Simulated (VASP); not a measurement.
# AlRu (Pm-3m) in VASP: relaxation of cell and atoms with PBE

Aim: the relaxation of cell and atoms of AlRu with PBE.

Program: VASP 6.6.1. These are calculated values, not measurements. Logs are shortened: lines on timing, memory, paths and dates and some standing lists are left out, and cuts for length are marked.

**1. The cell of the first run**

Symmetry: Pm-3m, No. 221, cubic system. Conventional cell: a = 3.004 Å, b = 3.004 Å, c = 3.004 Å, α = 90.00°, β = 90.00°, γ = 90.00°. Within 3.4 Å of Al (site symmetry m-3m) lie 8 Ru at 2.60 Å and 6 Al at 3.00 Å. Within 3.4 Å of Ru (site symmetry m-3m) lie 8 Al at 2.60 Å and 6 Ru at 3.00 Å.

**2. Relaxation of cell and atoms, PBE**

INCAR reads:

```
SYSTEM = AlRu
ALGO     = Fast           ! electronic algorithm
EDIFF    = 1E-6           ! SCF threshold, eV
EDIFFG   = -0.01          ! ionic threshold
ENCUT    = 600            ! plane-wave cutoff, eV
GGA      = PE             ! functional
IBRION   = 2              ! ionic algorithm
ISIF     = 3              ! what is computed and relaxed
ISMEAR   = 0              ! smearing method
LASPH    = .TRUE.         ! aspherical terms in the spheres
LCHARG   = .FALSE.        ! write CHGCAR
LREAL    = .FALSE.        ! projectors in reciprocal space
LWAVE    = .FALSE.        ! write WAVECAR
NELM     = 100            ! most SCF steps
NSW      = 100            ! ionic steps
PREC     = Accurate       ! precision mode
SIGMA    = 0.1            ! smearing width, eV
```

KPOINTS reads:

```
k-points
0
G
  18 18 18
  0 0 0
```

POSCAR reads:

```
AlRu
1.0
    3.0043039063      0.0000000000      0.0000000000
    0.0000000000      3.0043039063      0.0000000000
    0.0000000000      0.0000000000      3.0043039063
Al Ru
1 1
Direct
    0.0000000000      0.0000000000      0.0000000000
    0.5000000000      0.5000000000      0.5000000000
```

Potentials or basis: VASP PAW PBE potentials, release 64 (Al, Ru_pv).

On the command line:

```
$ cat potpaw_PBE.64/Al/POTCAR potpaw_PBE.64/Ru_pv/POTCAR > POTCAR
$ mpirun -np 1 vasp_std > vasp.out
```

OUTCAR:

```text
SYSTEM = AlRu
   EDIFF = 1E-6
   EDIFFG = -0.01
   ENCUT = 600
   GGA = PE
   IBRION = 2
   ISIF = 3
   ISMEAR = 0
   LASPH = .TRUE.
   LREAL = .FALSE.
   NELM = 100
   NSW = 100
   PREC = Accurate

 ion  position               nearest neighbor table
   1  0.000  0.000  0.000-   2 2.60   2 2.60   2 2.60   2 2.60   2 2.60   2 2.60   2 2.60   2 2.60

   2  0.500  0.500  0.500-   1 2.60   1 2.60   1 2.60   1 2.60   1 2.60   1 2.60   1 2.60   1 2.60

  LATTYP: Found a simple cubic cell.
 ALAT       =     3.0043039063

  Lattice vectors:

 A1 = (   3.0043039063,   0.0000000000,   0.0000000000)
 A2 = (   0.0000000000,   3.0043039063,   0.0000000000)
 A3 = (   0.0000000000,   0.0000000000,   3.0043039063)

Analysis of symmetry for initial positions (statically):
=====================================================================
 Subroutine PRICEL returns:
 Original cell was already a primitive cell.

 Routine SETGRP: Setting up the symmetry group for a
 simple cubic supercell.

 Subroutine GETGRP returns: Found 48 space group operations
 (whereof 48 operations were pure point group operations)
 out of a pool of 48 trial point group operations.

The static configuration has the point symmetry O_h .

Analysis of symmetry for dynamics (positions and initial velocities):
=====================================================================
 Subroutine PRICEL returns:
 Original cell was already a primitive cell.

 Routine SETGRP: Setting up the symmetry group for a
 simple cubic supercell.

 Subroutine GETGRP returns: Found 48 space group operations
 (whereof 48 operations were pure point group operations)
 out of a pool of 48 trial point group operations.

The dynamic configuration has the point symmetry O_h .

 Subroutine INISYM returns: Found 48 space group operations
 (whereof 48 operations are pure point group operations),
 and found     1 'primitive' translations

----------------------------------------------------------------------------------------

                                     Primitive cell

  volume of cell :      27.1164

  direct lattice vectors                    reciprocal lattice vectors
     3.004303906  0.000000000  0.000000000     0.332855807  0.000000000  0.000000000
     0.000000000  3.004303906  0.000000000     0.000000000  0.332855807  0.000000000
     0.000000000  0.000000000  3.004303906     0.000000000  0.000000000  0.332855807

  length of vectors
     3.004303906  3.004303906  3.004303906     0.332855807  0.332855807  0.332855807

  position of ions in fractional coordinates (direct lattice)
     0.000000000  0.000000000  0.000000000
     0.500000000  0.500000000  0.500000000

  ion indices of the primitive-cell ions
   primitive index   ion index
                 1           1
                 2           2

----------------------------------------------------------------------------------------

 KPOINTS: k-points

Automatic generation of k-mesh.
 Grid dimensions read from file:
 generate k-points for:   18   18   18

 Generating k-lattice:

  Cartesian coordinates                     Fractional coordinates (reciprocal lattice)
     0.018491989  0.000000000  0.000000000     0.055555556  0.000000000  0.000000000
     0.000000000  0.018491989  0.000000000     0.000000000  0.055555556  0.000000000
     0.000000000  0.000000000  0.018491989     0.000000000  0.000000000  0.055555556

  Length of vectors
     0.018491989  0.018491989  0.018491989

  Shift w.r.t. Gamma in fractional coordinates (k-lattice)
     0.000000000  0.000000000  0.000000000

 Subroutine IBZKPT returns following result:
 ===========================================

 Found    220 irreducible k-points:

 Following reciprocal coordinates:
            Coordinates               Weight
  0.000000  0.000000  0.000000      1.000000
  0.055556  0.000000  0.000000      6.000000
  0.111111  0.000000  0.000000      6.000000
  0.166667  0.000000  0.000000      6.000000
  0.222222  0.000000  0.000000      6.000000
  0.277778  0.000000  0.000000      6.000000
[... 16 lines left out ...]
  0.277778  0.111111  0.000000     24.000000
  0.333333  0.111111  0.000000     24.000000
 [... further k-points ...]
   k-points           NKPTS =    220   k-points in BZ     NKDIM =    220   number of bands    NBANDS=     12
   number of dos      NEDOS =    301   number of ions     NIONS =      2
   total plane-waves  NPLWV =  13824
   dimension x,y,z NGX =    24 NGY =   24 NGZ =   24
   dimension x,y,z NGXF=    48 NGYF=   48 NGZF=   48
   ions per type =               1   1
   NGX,Y,Z   is equivalent  to a cutoff of  13.28, 13.28, 13.28 a.u.
   NGXF,Y,Z  is equivalent  to a cutoff of  26.56, 26.56, 26.56 a.u.
 SYSTEM =  AlRu
   PREC   = accura    normal or accurate (medium, high low for compatibility)
   ISTART =      0    job   : 0-new  1-cont  2-samecut
   ICHARG =      2    charge: 1-file 2-atom 10-const
   ISPIN  =      1    spin polarized calculation?
   LNONCOLLINEAR =      F non collinear calculations
   LSORBIT =      F    spin-orbit coupling
   LASPH  =      T    aspherical Exc in radial PAW
   ENCUT  =  600.0 eV  44.10 Ry    6.64 a.u.   6.00  6.00  6.00*2*pi/ulx,y,z
   NELM   =    100;   NELMIN=  2; NELMDL= -5     # of ELM steps
   EDIFF  = 0.1E-05   stopping-criterion for ELM
   LREAL  =      F    real-space projection
   EDIFFG = -.1E-01   stopping-criterion for IOM
   NSW    =    100    number of steps for IOM
   IBRION =      2    ionic relax: 0-MD 1-quasi-New 2-CG
   NFREE  =      1    steps in history (QN), initial steepest desc. (CG)
   ISIF   =      3    stress and relaxation
   ISYM   =      2    0-nonsym 1-usesym 2-fastsym
   POTIM  = 0.5000    time-step for ionic-motion
   TEBEG  =    0.0;   TEEND  =   0.0 temperature during run
   PSTRESS=    0.0 pullay stress
   NELECT =      17.0000    total number of electrons
   NUPDOWN=      -1.0000    fix difference up-down
   EMIN   =  10.00;   EMAX   =-10.00  energy-range for DOS
   EFERMI =   0.00;   METHOD = LEGACY
   ISMEAR =     0;   SIGMA  =   0.10  broadening in eV -4-tet -1-fermi 0-gaus
   EFERMI_NEDOS =   21; number of points for ismear=-14 and -15
   IALGO  =     68    algorithm
   IMIX   =      4    mixing-type and parameters
     AMIX     =   0.40;   BMIX     =  1.00
     AMIX_MAG =   1.60;   BMIX_MAG =  1.00
  volume/ion in A,a.u.               =      13.56        91.50
  Fermi-wavevector in a.u.,A,eV,Ry     =   1.401137  2.647765 26.710753  1.963185
  Thomas-Fermi vector in A             =   2.524028
   LORBIT       =      0    0 simple, 1 ext, 2 COOP (PROOUT), +10 PAW based schemes
   GGA     = PE    functional components
   LHFCALC =     F    Hartree Fock is set to
   AEXX    =    0.0000 exact exchange contribution
   IVDW    =     0    specifies the selected vdW correction
   LEPSILON=     F    determine dielectric tensor
   LRPA    =     F    only Hartree local field effects (RPA)
 conjugate gradient relaxation of ions
 non-spin polarized calculation
 RMM-DIIS sequential band-by-band and
 Gauss-broadening in eV      SIGMA  =   0.10
  energy-cutoff  :      600.00
  volume of cell :       27.12
 maximum number of plane-waves:       931
   NGX = 13   NGY = 13   NGZ = 13

--------------------------------------- Ionic step        1  -------------------------------------------

 number of electron      16.9999996 magnetization

 Free energy of the ion-electron system (eV)
  ---------------------------------------------------
  ext. energy  EPLUGINS =         0.00000000
  ---------------------------------------------------
  free energy    TOTEN  =       -14.26453731 eV

  energy without entropy =      -14.25705942  energy(sigma->0) =      -14.26079837

------------------------ aborting loop because EDIFF is reached ----------------------------------------

  FORCE on cell =-STRESS in cart. coord.  units (eV):
  Direction    XX          YY          ZZ          XY          YZ          ZX
  --------------------------------------------------------------------------------------
  -------------------------------------------------------------------------------------
  Total       -0.0365302     -0.0365302     -0.0365302      0.0000000     -0.0000000      0.0000000
  in kB       -2.1583978     -2.1583978     -2.1583978      0.0000000     -0.0000000      0.0000000
  external PRESSURE =      -2.1583978 kB  Pullay stress =       0.0000000 kB
[... 57 lines left out ...]
  energy  without entropy=      -14.2570617112  energy(sigma->0) =      -14.26078309

--------------------------------------- Ionic step        3  -------------------------------------------

 number of electron      16.9999996 magnetization

 Free energy of the ion-electron system (eV)
  ---------------------------------------------------
  ext. energy  EPLUGINS =         0.00000000
  ---------------------------------------------------
  free energy    TOTEN  =       -14.26455309 eV

  energy without entropy =      -14.25708806  energy(sigma->0) =      -14.26082058

 E-fermi :  10.5434     XC(G=0): -12.5063

 val. band max:       10.5348075419   @ k =   0.0556   0.0556   0.0556
 cond. band min:      10.5455609835   @ k =   0.1667   0.1111   0.0000
 fundamental gap:      0.0107534417
 Fermi energy:        10.5433527463

 k-point     1 :       0.0000    0.0000    0.0000
  band No.  band energies     occupation
      1     -31.2170      2.00000
      2     -31.2170      2.00000
      3     -31.2170      2.00000
      4       0.9459      2.00000
      5       7.0480      2.00000
      6       7.0480      2.00000
      7      10.7226      0.01127
      8      10.7226      0.01127
      9      10.7226      0.01127
     10      16.5731      0.00000
     11      16.5731      0.00000
     12      16.5731      0.00000
[... 331 lines left out ...]
 k-point    24 :       0.3333    0.1111    0.0000
  band No.  band energies     occupation
      1     -31.3646      2.00000
      2     -31.2271      2.00000
      3     -31.2022      2.00000
      4       3.0921      2.00000
      5       6.7917      2.00000
      6       7.7108      2.00000
      7       9.1633      2.00000
      8       9.3614      2.00000
      9      10.6731      0.06646
     10      13.1296      0.00000
     11      17.9172      0.00000
     12      19.6458      0.00000

 [... further k-points ...]

------------------------ aborting loop because EDIFF is reached ----------------------------------------

  FORCE on cell =-STRESS in cart. coord.  units (eV):
  Direction    XX          YY          ZZ          XY          YZ          ZX
  --------------------------------------------------------------------------------------
  -------------------------------------------------------------------------------------
  Total        0.0017277      0.0017277      0.0017277     -0.0000000     -0.0000000     -0.0000000
  in kB        0.1021789      0.1021789      0.1021789     -0.0000000     -0.0000000     -0.0000000
  external PRESSURE =       0.1021789 kB  Pullay stress =       0.0000000 kB
[... 17 lines left out ...]
  FREE ENERGIE OF THE ION-ELECTRON SYSTEM (eV)
  ---------------------------------------------------
  free  energy   TOTEN  =       -14.2645530918 eV

  energy  without entropy=      -14.2570880621  energy(sigma->0) =      -14.26082058

 reached required accuracy - stopping structural energy minimisation
```

Run time: 42 s. Hardware: 1 thread of Intel Xeon 6975P-C (Granite Rapids), shared host; peak memory 0.22 GiB.

Results:

| Item | Value |
| --- | --- |
| Free energy | -14.2646 eV |
| Relaxed volume | 13.55 Å³/atom |
| Relaxed cell | a = 3.003 Å, b = 3.003 Å, c = 3.003 Å, α = 90.00°, β = 90.00°, γ = 90.00° |
| Space group after relaxing (to 0.1 Å) | Pm-3m (No. 221) |
| Energy gained by relaxing | 0.0 meV/atom |
| Ionic steps | 3 |
| Pressure after relaxing | 0.0 GPa |
| Band gap on the k mesh | zero (an odd number of electrons rules out a gap without spin polarisation) |

Final structure:
```
Al Ru
1.0
     3.00335    0.00000    0.00000
     0.00000    3.00335    0.00000
     0.00000    0.00000    3.00335
Al Ru
1 1
Direct
  0.00000 0.00000 0.00000
  0.50000 0.50000 0.50000
```

Levels at points of the mesh, in eV from the Fermi level:
```csv
k point,band 7,band 8,band 9,band 10,band 11,band 12
"(0.00, 0.00, 0.00)",0.18,0.18,0.18,6.03,6.03,6.03
"(0.50, 0.00, 0.00)",-1.57,-1.57,0.43,2.25,7.46,10.98
"(0.50, 0.50, 0.00)",-1.35,-1.14,-1.14,1.51,5.24,6.12
"(0.50, 0.50, 0.50)",1.60,1.60,2.51,4.12,4.12,4.12
```
